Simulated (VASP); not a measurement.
# Mg3Sb2 (P-3m1) in VASP: a series of runs, part 2 of 3

VASP 6.6.1. The steps go on from the part before.

## 5. Single point, PBE (strain along c alone, the other axes held: +6.0 %, then relaxed in part)

Contents of INCAR:

```
PREC = Accurate
ENCUT = 600
EDIFF = 1E-6
ISMEAR = 0
SIGMA = 0.01
LREAL = False
LASPH = True
NELM = 120
ALGO = Normal
ISIF = 2
LWAVE = False
LCHARG = False
GGA = PE
NBANDS = 16
GGA_COMPAT = False
```

Contents of KPOINTS:

```
regular mesh
0
Gamma
  12 12 6
```

Contents of POSCAR:

```
Mg3Sb2
1.0
    4.5938670597      0.0000000000      0.0000000000
   -2.2969335298      3.9784055753      0.0000000000
    0.0000000000      0.0000000000      7.7107319531
Mg Sb
3 2
Direct
    0.3333333333      0.6666666667      0.6299236218
    0.6666666667      0.3333333333      0.3700763782
    0.0000000000      0.0000000000      0.0000000000
    0.3333333333      0.6666666667      0.2304309457
    0.6666666667      0.3333333333      0.7695690543
```

Potentials or basis: VASP PAW PBE potentials, release 64 (Mg, Sb).

Launch:

```bash
$ cat potpaw_PBE.64/Mg/POTCAR potpaw_PBE.64/Sb/POTCAR > POTCAR
$ mpirun -np 1 vasp_std > vasp.out
```

OUTCAR:

```text
PREC = Accurate
   ENCUT = 600
   EDIFF = 1E-6
   ISMEAR = 0
   LREAL = False
   LASPH = True
   NELM = 120
   ISIF = 2
   GGA = PE

 ion  position               nearest neighbor table
   1  0.333  0.667  0.630-   5 2.86   5 2.86   5 2.86   4 3.08   2 3.32   2 3.32   2 3.32
   2  0.667  0.333  0.370-   4 2.86   4 2.86   4 2.86   5 3.08   1 3.32   1 3.32   1 3.32
   3  0.000  0.000  0.000-   4 3.19   5 3.19   4 3.19   5 3.19   5 3.19   4 3.19
   4  0.333  0.667  0.230-   2 2.86   2 2.86   2 2.86   1 3.08   3 3.19   3 3.19   3 3.19
   5  0.667  0.333  0.770-   1 2.86   1 2.86   1 2.86   2 3.08   3 3.19   3 3.19   3 3.19

  LATTYP: Found a hexagonal cell.
 ALAT       =     4.5938670597
 C/A-ratio  =     1.6784839119

  Lattice vectors:

 A1 = (   4.5938670597,   0.0000000000,   0.0000000000)
 A2 = (  -2.2969335298,   3.9784055753,   0.0000000000)
 A3 = (   0.0000000000,   0.0000000000,   7.7107319531)

Analysis of symmetry for initial positions (statically):
=====================================================================
 Subroutine PRICEL returns:
 Original cell was already a primitive cell.

 Routine SETGRP: Setting up the symmetry group for a
 hexagonal supercell.

 Subroutine GETGRP returns: Found 12 space group operations
 (whereof 12 operations were pure point group operations)
 out of a pool of 24 trial point group operations.

The static configuration has the point symmetry D_3d.

Analysis of symmetry for dynamics (positions and initial velocities):
=====================================================================
 Subroutine PRICEL returns:
 Original cell was already a primitive cell.

 Routine SETGRP: Setting up the symmetry group for a
 hexagonal supercell.

 Subroutine GETGRP returns: Found 12 space group operations
 (whereof 12 operations were pure point group operations)
 out of a pool of 24 trial point group operations.

The dynamic configuration has the point symmetry D_3d.

 Subroutine INISYM returns: Found 12 space group operations
 (whereof 12 operations are pure point group operations),
 and found     1 'primitive' translations

----------------------------------------------------------------------------------------

                                     Primitive cell

  volume of cell :     140.9234

  direct lattice vectors                    reciprocal lattice vectors
     4.593867060  0.000000000  0.000000000     0.217681528  0.125678489  0.000000000
    -2.296933530  3.978405575  0.000000000     0.000000000  0.251356977  0.000000000
     0.000000000  0.000000000  7.710731953     0.000000000  0.000000000  0.129689374

  length of vectors
     4.593867060  4.593867060  7.710731953     0.251356977  0.251356977  0.129689374

  position of ions in fractional coordinates (direct lattice)
     0.333333333  0.666666667  0.629923622
     0.666666667  0.333333333  0.370076378
     0.000000000  0.000000000  0.000000000
     0.333333333  0.666666667  0.230430946
     0.666666667  0.333333333  0.769569054

  ion indices of the primitive-cell ions
   primitive index   ion index
                 1           1
                 2           2
                 3           3
                 4           4
                 5           5

----------------------------------------------------------------------------------------

[... 23 lines left out ...]

 Following reciprocal coordinates:
            Coordinates               Weight
  0.000000  0.000000  0.000000      1.000000
  0.083333  0.000000  0.000000      6.000000
  0.166667 -0.000000  0.000000      6.000000
  0.250000 -0.000000  0.000000      6.000000
  0.333333  0.000000  0.000000      6.000000
  0.416667  0.000000  0.000000      6.000000
[... 16 lines left out ...]
  0.166667 -0.000000  0.166667      6.000000
  0.000000  0.166667  0.166667      6.000000
 [... further k-points ...]
   k-points           NKPTS =    100   k-points in BZ     NKDIM =    100   number of bands    NBANDS=     16
   number of dos      NEDOS =    301   number of ions     NIONS =      5
   total plane-waves  NPLWV = 102400
   dimension x,y,z NGX =    40 NGY =   40 NGZ =   64
   dimension x,y,z NGXF=    80 NGYF=   80 NGZF=  128
   ions per type =               3   2
   NGX,Y,Z   is equivalent  to a cutoff of  14.48, 14.48, 13.80 a.u.
   NGXF,Y,Z  is equivalent  to a cutoff of  28.95, 28.95, 27.60 a.u.
 SYSTEM =  unknown system
   PREC   = accura    normal or accurate (medium, high low for compatibility)
   ISTART =      0    job   : 0-new  1-cont  2-samecut
   ICHARG =      2    charge: 1-file 2-atom 10-const
   ISPIN  =      1    spin polarized calculation?
   LNONCOLLINEAR =      F non collinear calculations
   LSORBIT =      F    spin-orbit coupling
   LASPH  =      T    aspherical Exc in radial PAW
   ENCUT  =  600.0 eV  44.10 Ry    6.64 a.u.   9.18  9.18 15.40*2*pi/ulx,y,z
   NELM   =    120;   NELMIN=  2; NELMDL= -5     # of ELM steps
   EDIFF  = 0.1E-05   stopping-criterion for ELM
   LREAL  =      F    real-space projection
   EDIFFG = 0.1E-04   stopping-criterion for IOM
   NSW    =      0    number of steps for IOM
   IBRION =     -1    ionic relax: 0-MD 1-quasi-New 2-CG
   NFREE  =      0    steps in history (QN), initial steepest desc. (CG)
   ISIF   =      2    stress and relaxation
   ISYM   =      2    0-nonsym 1-usesym 2-fastsym
   POTIM  = 0.5000    time-step for ionic-motion
   TEBEG  =    0.0;   TEEND  =   0.0 temperature during run
   PSTRESS=    0.0 pullay stress
   NELECT =      16.0000    total number of electrons
   NUPDOWN=      -1.0000    fix difference up-down
   EMIN   =  10.00;   EMAX   =-10.00  energy-range for DOS
   EFERMI =   0.00;   METHOD = LEGACY
   ISMEAR =     0;   SIGMA  =   0.01  broadening in eV -4-tet -1-fermi 0-gaus
   EFERMI_NEDOS =   21; number of points for ismear=-14 and -15
   IALGO  =     38    algorithm
   IMIX   =      4    mixing-type and parameters
     AMIX     =   0.40;   BMIX     =  1.00
     AMIX_MAG =   1.60;   BMIX_MAG =  1.00
  volume/ion in A,a.u.               =      28.18       190.20
  Fermi-wavevector in a.u.,A,eV,Ry     =   0.792721  1.498026  8.549995  0.628407
  Thomas-Fermi vector in A             =   1.898515
   LORBIT       =      0    0 simple, 1 ext, 2 COOP (PROOUT), +10 PAW based schemes
   GGA     = PE    functional components
   LHFCALC =     F    Hartree Fock is set to
   AEXX    =    0.0000 exact exchange contribution
   IVDW    =     0    specifies the selected vdW correction
   LEPSILON=     F    determine dielectric tensor
   LRPA    =     F    only Hartree local field effects (RPA)
 non-spin polarized calculation
 Gauss-broadening in eV      SIGMA  =   0.01
  energy-cutoff  :      600.00
  volume of cell :      140.92
 maximum number of plane-waves:      4731
 NGX is ok and might be reduce to    40

 number of electron      16.0000000 magnetization

 Free energy of the ion-electron system (eV)
  ---------------------------------------------------
  ext. energy  EPLUGINS =         0.00000000
  ---------------------------------------------------
  free energy    TOTEN  =       -14.54545783 eV

  energy without entropy =      -14.54545783  energy(sigma->0) =      -14.54545783

 E-fermi :   3.6999     XC(G=0):  -8.5262

 val. band max:        3.6362389892   @ k =   0.0000   0.0000   0.0000
 cond. band min:       3.8539551596   @ k =   0.0000   0.4167   0.3333
 fundamental gap:      0.2177161704
 Fermi energy:         3.6998782595

 k-point     1 :       0.0000    0.0000    0.0000
  band No.  band energies     occupation
      1      -6.0676      2.00000
      2      -5.1187      2.00000
      3      -0.8535      2.00000
      4       3.0800      2.00000
      5       3.0800      2.00000
      6       3.5667      2.00000
[... 433 lines left out ...]
      3      -0.4440      2.00000
      4       1.7132      2.00000
      5       2.1408      2.00000
      6       2.7229      2.00000
[... 8 lines left out ...]
     15       7.9333      0.00000
     16       8.5607      0.00000

 [... further k-points ...]
[... 5 lines left out ...]
  --------------------------------------------------------------------------------------
  -------------------------------------------------------------------------------------
  Total       -0.7696767     -0.7696767     -3.4561968     -0.0000000      0.0000000      0.0000000
  in kB       -8.7505600     -8.7505600    -39.2939747     -0.0000000      0.0000000      0.0000000
  external PRESSURE =     -18.9316983 kB  Pullay stress =       0.0000000 kB

 VOLUME and BASIS-vectors are now :
 -----------------------------------------------------------------------------
  energy-cutoff  :      600.00
  volume of cell :      140.92
      direct lattice vectors                 reciprocal lattice vectors
     4.593867060  0.000000000  0.000000000     0.217681528  0.125678489  0.000000000
    -2.296933530  3.978405575  0.000000000     0.000000000  0.251356977  0.000000000
     0.000000000  0.000000000  7.710731953     0.000000000  0.000000000  0.129689374

 POSITION                                       TOTAL-FORCE (eV/Angst)
 -----------------------------------------------------------------------------------
     -0.00000      2.65227      4.85717         0.000000     -0.000000     -0.008641
      2.29693      1.32614      2.85356        -0.000000     -0.000000      0.008641
      0.00000      0.00000      0.00000        -0.000000      0.000000      0.000000
     -0.00000      2.65227      1.77679         0.000000      0.000000     -0.011695
      2.29693      1.32614      5.93394        -0.000000     -0.000000      0.011695
 -----------------------------------------------------------------------------------
    total drift:                               -0.000000      0.000000     -0.000000

  FREE ENERGIE OF THE ION-ELECTRON SYSTEM (eV)
  ---------------------------------------------------
  free  energy   TOTEN  =       -14.5454578314 eV

  energy  without entropy=      -14.5454578314  energy(sigma->0) =      -14.54545783
```

Wall time 6.1 min (1 thread of AMD EPYC 9755, shared host); peak memory 0.46 GiB.

Results:

```yaml
Free_energy: -14.5455 eV
Pressure: -1.9 GPa
Largest_force: 0.012 eV/Å
Band_gap_on_the_k_mesh: 0.22 eV (least direct gap 0.92 eV)
```

Forces in eV/Å, atoms in the order of the input:
```
Mg   0.000  0.000 -0.009
Mg   0.000  0.000  0.009
Mg   0.000  0.000  0.000
Sb   0.000  0.000 -0.012
Sb   0.000  0.000  0.012
```

Levels at points of the mesh, in eV from the valence-band top:
| k point | band 5 | band 6 | band 7 | band 8 | band 9 | band 10 | band 11 | band 12 |
| --- | --- | --- | --- | --- | --- | --- | --- | --- |
| (0.00, 0.00, 0.00) | -0.56 | -0.07 | 0.00 | 0.00 | 0.91 | 1.70 | 3.49 | 3.49 |
| (0.50, 0.00, 0.00) | -2.78 | -1.88 | -1.70 | -0.58 | 0.81 | 2.09 | 2.23 | 3.09 |
| (0.00, 0.00, 0.50) | -0.34 | -0.34 | -0.23 | -0.23 | 2.07 | 2.20 | 3.21 | 3.21 |
| (0.50, 0.00, 0.50) | -1.49 | -1.31 | -1.30 | -1.20 | 0.47 | 1.33 | 1.94 | 2.46 |

Caveat: the cell differs from its parent crystal (strain along c alone, the other axes held: +6.0 %, then relaxed in part); semilocal functionals underestimate gaps, and a narrow one can read as zero; spin-orbit coupling is left out, which moves the levels of the heavy elements. A k mesh can miss the band edges.

(Continued in part 3 of 3.)
